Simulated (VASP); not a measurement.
Input of a VASP 6.6.1 run:

File INCAR:

```
SYSTEM = HgTe
PREC     = Accurate       ! precision mode
ENCUT    = 520            ! plane-wave cutoff, eV
EDIFF    = 1E-6           ! SCF threshold, eV
ISMEAR   = -1             ! smearing method
SIGMA    = 0.069          ! smearing width, eV
LREAL    = Auto         
LASPH    = .True.         ! aspherical terms in the spheres
NELM     = 60             ! most SCF steps
ALGO     = Normal         ! electronic algorithm
ISIF     = 2              ! what is computed and relaxed
LWAVE    = .False.        ! write WAVECAR
LCHARG   = .False.        ! write CHGCAR
GGA      = PE             ! functional
NBANDS   = 86             ! bands
```

KPOINTS

```
regular mesh
0
Gamma
  2 2 2
  0 0 0
```

The input POSCAR:

```
HgTe
1.0
    0.0000000000      6.5783157744      6.5783157744
    6.5783157744      0.0000000000      6.5783157744
    6.5783157744      6.5783157744      0.0000000000
Hg Te
8 8
Direct
    0.0083699235     -0.0009236407     -0.0155751112
   -0.0143162024      0.0010374236      0.5090008773
    0.0012860435      0.5110817290      0.0020207300
   -0.0032204292      0.5020294120      0.4969541007
    0.4926504916      0.0170386317     -0.0088947539
    0.5026556361     -0.0042490359      0.5085416412
    0.4956008668      0.5093446583     -0.0101460620
    0.4978666443      0.4940000011      0.5053352733
    0.1163355525      0.1226271325      0.1317636656
    0.1378840772      0.1241902986      0.6264031921
    0.1182653017      0.6341172487      0.1154758339
    0.1233874335      0.6124949969      0.6287517416
    0.6169307068      0.1243275677      0.1380873207
    0.6426446594      0.1172220256      0.6310689001
    0.6189416318      0.6408154678      0.1113296359
    0.6367003567      0.6146821069      0.6160522144
```

Potentials or basis: VASP PAW PBE potentials, release 64 (Hg, Te).

Run with:

```console
$ cat potpaw_PBE.64/Hg/POTCAR potpaw_PBE.64/Te/POTCAR > POTCAR
$ mpirun -np 1 vasp_std > vasp.out
```

(1) Estimate the band gap on the k mesh.

(2) Predict the largest force.

## Answers

(1) 0.04 eV.

(2) 1.556 eV/Å.

Caveat: the smearing spreads over this small gap; the atoms stand as in a frame of molecular dynamics; spin-orbit coupling is left out, which moves the levels of the heavy elements; forces of over 1 eV/Å act on the atoms, so gaps and moduli don't describe the material at rest.

Cost: the PBE single point behind this (16 atoms in its input) took 9.6 min (wall time) on one MPI rank of Intel Xeon Platinum 8488C (Sapphire Rapids). The host was shared with other jobs.
